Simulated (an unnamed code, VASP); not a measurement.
One calculation of TiOs, two programs

```
Ti Os
1.0
     3.08000    0.00000    0.00000
     0.00000    3.08000    0.00000
     0.00000    0.00000    3.04920
Ti Os
1 1
Direct
  0.50000 0.50000 0.50000
  0.00000 0.00000 0.00000
```

Change from the starting cell: zz strain of -1 %.

Alike in both runs: task single point; functional PBEsol; k mesh 13 × 13 × 13; occupations fermi-dirac, width 0.03 eV; no spin polarisation.

|  | VASP | unnamed code |
| --- | --- | --- |
| version | VASP 6.6.1 | unnamed code |
| potentials or method | VASP PAW PBE potentials, release 64 (Ti_sv, Os), cutoff 520 eV | all-electron LAPW, scalar-relativistic |

The unnamed code gave:

```
pressure (GPa)                                                : -2.0
traceless stress, the component that is largest in VASP (GPa) : 2.31
```

Which values does VASP return?

Pressure (GPa): -2.1; traceless stress, the component that is largest in VASP (GPa): 2.32.

VASP's potentials were made for PBE, not for PBEsol. The unnamed code ran all-electron here, and VASP with PAW potentials.

Spin-orbit coupling is off throughout.

How long it took:

|  | VASP | unnamed code |
| --- | --- | --- |
| wall time | not given | 49 s |
| run on | 1 core | 1 thread |
| processor | Intel Xeon 6975P-C (Granite Rapids) | Intel Xeon Platinum 8488C (Sapphire Rapids) |
| launch command | `mpirun -np 1 vasp_std > vasp.out` | `dft run input.yaml --threads 1 --pin off --max-ram 3072MiB --backend cpu --events-out ev --progress --plain --runs-dir out` |

Each run was timed once on a host shared with other jobs, which can slow it. A time includes anything else that the run computed. The unnamed code was a development build. These times show the scale of the cost.
